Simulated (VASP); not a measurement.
# BaS (P6_3/mmc) in VASP: single point with HSE06

Aim: the single point of BaS with HSE06.

Program: VASP 6.6.1. These are calculated values, not measurements. Logs are shortened: lines on timing, memory, paths and dates and some standing lists are left out, and cuts for length are marked.

### 1 The cell of the first run

Symmetry: P6_3/mmc, No. 194, hexagonal system. The conventional cell has a = 4.442 Å, b = 4.442 Å, c = 7.789 Å, α = 90.00°, β = 90.00°, γ = 120.00°. Within 4.2 Å of Ba (site symmetry -3m) lie 6 S at 3.22 Å and 2 Ba at 3.89 Å. Within 4.2 Å of S (site symmetry -6m2) lie 6 Ba at 3.22 Å.

### 2 Single point, HSE06

POSCAR

```
BaS
1.0
    4.4421899995      0.0000000000      0.0000000000
   -2.2210949997      3.8470493880      0.0000000000
    0.0000000000      0.0000000000      7.7894608726
Ba S
2 2
Direct
    0.0000000000      0.0000000000      0.0000000000
    0.0000000000      0.0000000000      0.5000000000
    0.3333333333      0.6666666667      0.2500000000
    0.6666666667      0.3333333333      0.7500000000
```

INCAR.step1

```
  PREC = Accurate
  ENCUT = 400
  EDIFF = 1E-5
  ISMEAR = 0
  SIGMA = 0.01
  LREAL = F
  LASPH = T
  NELM = 120
  ALGO = Normal
  ISIF = 2
  LWAVE = T
  LCHARG = F
  NBANDS = 24
  GGA = PE
  GGA_COMPAT = F
```

INCAR.step2

```
  PREC = Accurate
  ENCUT = 400
  EDIFF = 1E-6
  ISMEAR = 0
  SIGMA = 0.01
  LREAL = F
  LASPH = T
  NELM = 120
  ALGO = Normal
  ISIF = 2
  LWAVE = F
  LCHARG = F
  GGA = PE
  LHFCALC = T
  HFSCREEN = 0.2079
  PRECFOCK = Normal
  NBANDS = 24
  ISTART = 1
  GGA_COMPAT = F
```

KPOINTS

```
regular mesh
0
Gamma
  6 6 2
```

Potentials or basis: VASP PAW PBE potentials, release 64 (Ba_sv, S).

The run is started by

```console
> cat potpaw_PBE.64/Ba_sv/POTCAR potpaw_PBE.64/S/POTCAR > POTCAR
> cp INCAR.step1 INCAR
> mpirun -np 1 vasp_std > vasp.out
> cp INCAR.step2 INCAR
> mpirun -np 1 vasp_std > vasp.out
```

OUTCAR:

```text
PREC = Accurate
   ENCUT = 400
   EDIFF = 1E-6
   ISMEAR = 0
   LREAL = F
   LASPH = T
   NELM = 120
   ISIF = 2
   GGA = PE
   LHFCALC = T
   HFSCREEN = 0.2079
   PRECFOCK = Normal
   ISTART = 1

 ion  position               nearest neighbor table
   1  0.000  0.000  0.000-   3 3.22   4 3.22   3 3.22   4 3.22   4 3.22   3 3.22   2 3.89   2 3.89

   2  0.000  0.000  0.500-   3 3.22   4 3.22   3 3.22   4 3.22   4 3.22   3 3.22   1 3.89   1 3.89

   3  0.333  0.667  0.250-   1 3.22   2 3.22   1 3.22   2 3.22   1 3.22   2 3.22
   4  0.667  0.333  0.750-   1 3.22   2 3.22   1 3.22   2 3.22   1 3.22   2 3.22

  LATTYP: Found a hexagonal cell.
 ALAT       =     4.4421899995
 C/A-ratio  =     1.7535181686

  Lattice vectors:

 A1 = (   4.4421899995,   0.0000000000,   0.0000000000)
 A2 = (  -2.2210949997,   3.8470493880,   0.0000000000)
 A3 = (   0.0000000000,   0.0000000000,   7.7894608726)

Analysis of symmetry for initial positions (statically):
=====================================================================
 Subroutine PRICEL returns:
 Original cell was already a primitive cell.

 Routine SETGRP: Setting up the symmetry group for a
 hexagonal supercell.

 Subroutine GETGRP returns: Found 24 space group operations
 (whereof 12 operations were pure point group operations)
 out of a pool of 24 trial point group operations.

The static configuration has the point symmetry D_3d.
 The point group associated with its full space group is D_6h.

Analysis of symmetry for dynamics (positions and initial velocities):
=====================================================================
 Subroutine PRICEL returns:
 Original cell was already a primitive cell.

 Routine SETGRP: Setting up the symmetry group for a
 hexagonal supercell.

 Subroutine GETGRP returns: Found 24 space group operations
 (whereof 12 operations were pure point group operations)
 out of a pool of 24 trial point group operations.

The dynamic configuration has the point symmetry D_3d.
 The point group associated with its full space group is D_6h.

 Subroutine INISYM returns: Found 24 space group operations
 (whereof 12 operations are pure point group operations),
 and found     1 'primitive' translations

----------------------------------------------------------------------------------------

                                     Primitive cell

  volume of cell :     133.1166

  direct lattice vectors                    reciprocal lattice vectors
     4.442190000  0.000000000  0.000000000     0.225114189  0.129969738  0.000000000
    -2.221095000  3.847049388  0.000000000     0.000000000  0.259939475  0.000000000
     0.000000000  0.000000000  7.789460873     0.000000000  0.000000000  0.128378590

  length of vectors
     4.442190000  4.442189999  7.789460873     0.259939475  0.259939475  0.128378590

  position of ions in fractional coordinates (direct lattice)
     0.000000000  0.000000000  0.000000000
     0.000000000  0.000000000  0.500000000
     0.333333333  0.666666667  0.250000000
     0.666666667  0.333333333  0.750000000

  ion indices of the primitive-cell ions
   primitive index   ion index
                 1           1
                 2           2
                 3           3
                 4           4

----------------------------------------------------------------------------------------

 KPOINTS: regular mesh

Automatic generation of k-mesh.
 Grid dimensions read from file:
 generate k-points for:    6    6    2

 Generating k-lattice:

  Cartesian coordinates                     Fractional coordinates (reciprocal lattice)
     0.037519032  0.021661623  0.000000000     0.166666667  0.000000000  0.000000000
     0.000000000  0.043323246  0.000000000     0.000000000  0.166666667  0.000000000
     0.000000000  0.000000000  0.064189295     0.000000000  0.000000000  0.500000000

  Length of vectors
     0.043323246  0.043323246  0.064189295

  Shift w.r.t. Gamma in fractional coordinates (k-lattice)
     0.000000000  0.000000000  0.000000000

 Subroutine IBZKPT returns following result:
 ===========================================

 Found     14 irreducible k-points:

 Following reciprocal coordinates:
            Coordinates               Weight
  0.000000  0.000000  0.000000      1.000000
  0.166667 -0.000000  0.000000      6.000000
  0.333333  0.000000  0.000000      6.000000
  0.500000 -0.000000  0.000000      3.000000
  0.166667  0.166667  0.000000      6.000000
  0.333333  0.166667  0.000000     12.000000
  0.333333  0.333333  0.000000      2.000000
  0.000000  0.000000  0.500000      1.000000
  0.166667 -0.000000  0.500000      6.000000
  0.333333  0.000000  0.500000      6.000000
  0.500000 -0.000000  0.500000      3.000000
  0.166667  0.166667  0.500000      6.000000
  0.333333  0.166667  0.500000     12.000000
  0.333333  0.333333  0.500000      2.000000
   k-points           NKPTS =     14   k-points in BZ     NKDIM =     72   number of bands    NBANDS=     24
   number of dos      NEDOS =    301   number of ions     NIONS =      4
   total plane-waves  NPLWV =  48600
   dimension x,y,z NGX =    30 NGY =   30 NGZ =   54
   dimension x,y,z NGXF=    60 NGYF=   60 NGZF=  108
   ions per type =               2   2
   NGX,Y,Z   is equivalent  to a cutoff of  11.23, 11.23, 11.52 a.u.
   NGXF,Y,Z  is equivalent  to a cutoff of  22.45, 22.45, 23.05 a.u.
 SYSTEM =  unknown system
   PREC   = accura    normal or accurate (medium, high low for compatibility)
   ISTART =      1    job   : 0-new  1-cont  2-samecut
   ICHARG =      0    charge: 1-file 2-atom 10-const
   ISPIN  =      1    spin polarized calculation?
   LNONCOLLINEAR =      F non collinear calculations
   LSORBIT =      F    spin-orbit coupling
   LASPH  =      T    aspherical Exc in radial PAW
   ENCUT  =  400.0 eV  29.40 Ry    5.42 a.u.   7.24  7.24 12.70*2*pi/ulx,y,z
   NELM   =    120;   NELMIN=  2; NELMDL=  0     # of ELM steps
   EDIFF  = 0.1E-05   stopping-criterion for ELM
   LREAL  =      F    real-space projection
   EDIFFG = 0.1E-04   stopping-criterion for IOM
   NSW    =      0    number of steps for IOM
   IBRION =     -1    ionic relax: 0-MD 1-quasi-New 2-CG
   NFREE  =      0    steps in history (QN), initial steepest desc. (CG)
   ISIF   =      2    stress and relaxation
   ISYM   =      3    0-nonsym 1-usesym 2-fastsym
   POTIM  = 0.5000    time-step for ionic-motion
   TEBEG  =    0.0;   TEEND  =   0.0 temperature during run
   PSTRESS=    0.0 pullay stress
   NELECT =      32.0000    total number of electrons
   NUPDOWN=      -1.0000    fix difference up-down
   EMIN   =  10.00;   EMAX   =-10.00  energy-range for DOS
   EFERMI =   0.00;   METHOD = LEGACY
   ISMEAR =     0;   SIGMA  =   0.01  broadening in eV -4-tet -1-fermi 0-gaus
   EFERMI_NEDOS =   21; number of points for ismear=-14 and -15
   IALGO  =     38    algorithm
   IMIX   =      1    mixing-type and parameters
     AMIX     =   0.40;   BMIX     =  1.00
     AMIX_MAG =   1.60;   BMIX_MAG =  1.00
  volume/ion in A,a.u.               =      33.28       224.58
  Fermi-wavevector in a.u.,A,eV,Ry     =   1.017921  1.923592 14.097855  1.036163
  Thomas-Fermi vector in A             =   2.151349
   LORBIT       =      0    0 simple, 1 ext, 2 COOP (PROOUT), +10 PAW based schemes
   GGA     = PE    functional components
   LHFCALC =     T    Hartree Fock is set to
   PRECFOCK=normal    Normal, Fast or Accurate (Low or Medium for compatibility)
   ENCUT4O =  -1.0   cutoff for four orbital integrals eV
   NKREDX  =     1    reduce k-point grid by
   NKREDY  =     1    reduce k-point grid by
   NKREDZ  =     1    reduce k-point grid by
   AEXX    =    0.2500 exact exchange contribution
   HFSCREEN=    0.2079 screening length (either q_TF or 0.3 A-1)
   HFSCREENC=   0.2079 screening length for correlation (either q_TF or 0.3 A-1)
   ENCUTFOCK=  -1.0 apply spherical cutoff to Coloumb kernel
   IVDW    =     0    specifies the selected vdW correction
   LEPSILON=     F    determine dielectric tensor
   LRPA    =     F    only Hartree local field effects (RPA)
 non-spin polarized calculation
 Gauss-broadening in eV      SIGMA  =   0.01
  energy-cutoff  :      400.00
  volume of cell :      133.12
 maximum number of plane-waves:      2450
 NGX is ok and might be reduce to    30

 number of electron      31.9999993 magnetization

 Free energy of the ion-electron system (eV)
  ---------------------------------------------------
  ext. energy  EPLUGINS =         0.00000000
  ---------------------------------------------------
  free energy    TOTEN  =       -22.67042697 eV

  energy without entropy =      -22.67042697  energy(sigma->0) =      -22.67042697

 E-fermi :   0.8849     XC(G=0):  -7.1224

 val. band max:        0.7928128981   @ k =   0.0000   0.0000   0.0000
 cond. band min:       4.0631222207   @ k =   0.5000  -0.0000   0.0000
 fundamental gap:      3.2703093226
 Fermi energy:         0.8848619007

 k-point     1 :       0.0000    0.0000    0.0000
  band No.  band energies     occupation
      1     -27.3794      2.00000
      2     -27.2934      2.00000
      3     -12.8046      2.00000
      4     -11.3773      2.00000
      5     -11.3773      2.00000
      6     -11.2546      2.00000
[... 16 lines left out ...]
     23       7.3057      0.00000
     24       8.2905      0.00000

 k-point     2 :       0.1667   -0.0000    0.0000
  band No.  band energies     occupation
      1     -27.3694      2.00000
      2     -27.2850      2.00000
      3     -12.6780      2.00000
      4     -11.8264      2.00000
      5     -11.4100      2.00000
      6     -11.3773      2.00000
[... 16 lines left out ...]
     23       8.1061      0.00000
     24       8.5364      0.00000

 k-point     3 :       0.3333    0.0000    0.0000
  band No.  band energies     occupation
      1     -27.3491      2.00000
      2     -27.2680      2.00000
      3     -12.4789      2.00000
      4     -12.1736      2.00000
      5     -11.6084      2.00000
      6     -11.4741      2.00000
[... 16 lines left out ...]
     23       8.4225      0.00000
     24       8.6591      0.00000
[... 244 lines left out ...]
 k-point    13 :       0.3333    0.1667    0.5000
  band No.  band energies     occupation
      1     -27.2995      2.00000
      2     -27.2995      2.00000
      3     -12.1806      2.00000
      4     -12.1806      2.00000
      5     -11.6099      2.00000
      6     -11.6099      2.00000
[... 16 lines left out ...]
     23       8.4991      0.00000
     24       8.4991      0.00000

 k-point    14 :       0.3333    0.3333    0.5000
  band No.  band energies     occupation
      1     -27.2948      2.00000
      2     -27.2948      2.00000
      3     -12.1313      2.00000
      4     -12.1313      2.00000
      5     -11.6709      2.00000
      6     -11.6709      2.00000
[... 16 lines left out ...]
     23       8.0610      0.00000
     24       8.0610      0.00000

------------------------ aborting loop because EDIFF is reached ----------------------------------------

  FORCE on cell =-STRESS in cart. coord.  units (eV):
  Direction    XX          YY          ZZ          XY          YZ          ZX
  --------------------------------------------------------------------------------------
  -------------------------------------------------------------------------------------
  Total        0.1813308      0.1813308      0.3117012      0.0000000      0.0000000      0.0000000
  in kB        2.1824775      2.1824775      3.7516017      0.0000000      0.0000000      0.0000000
  external PRESSURE =       2.7055189 kB  Pullay stress =       0.0000000 kB

 VOLUME and BASIS-vectors are now :
 -----------------------------------------------------------------------------
  energy-cutoff  :      400.00
  volume of cell :      133.12
      direct lattice vectors                 reciprocal lattice vectors
     4.442190000  0.000000000  0.000000000     0.225114189  0.129969738  0.000000000
    -2.221095000  3.847049388  0.000000000     0.000000000  0.259939475  0.000000000
     0.000000000  0.000000000  7.789460873     0.000000000  0.000000000  0.128378590

 POSITION                                       TOTAL-FORCE (eV/Angst)
 -----------------------------------------------------------------------------------
      0.00000      0.00000      0.00000         0.000000      0.000000      0.000000
      0.00000      0.00000      3.89473         0.000000      0.000000      0.000000
     -0.00000      2.56470      1.94737        -0.000000      0.000000      0.000000
      2.22109      1.28235      5.84210         0.000000      0.000000     -0.000000
 -----------------------------------------------------------------------------------
    total drift:                                0.000000     -0.000000      0.000000

  FREE ENERGIE OF THE ION-ELECTRON SYSTEM (eV)
  ---------------------------------------------------
  free  energy   TOTEN  =       -22.6704269662 eV

  energy  without entropy=      -22.6704269662  energy(sigma->0) =      -22.67042697
```

Wall time 1.6 h (1 thread of Intel Xeon 8259CL, shared host); peak memory 0.36 GiB.

Results:

```
Free energy            : -22.6704 eV
Pressure               : 0.3 GPa
Band gap on the k mesh : 3.27 eV (least direct gap 3.31 eV)
```

Stress tensor (GPa, compression positive):
```
0.22 0.00 0.00
0.00 0.22 0.00
0.00 0.00 0.38
```

Caveat: the PAW data sets were made with another functional, which shifts forces and pressure a little; spin-orbit coupling is left out, which moves the levels of the heavy elements.
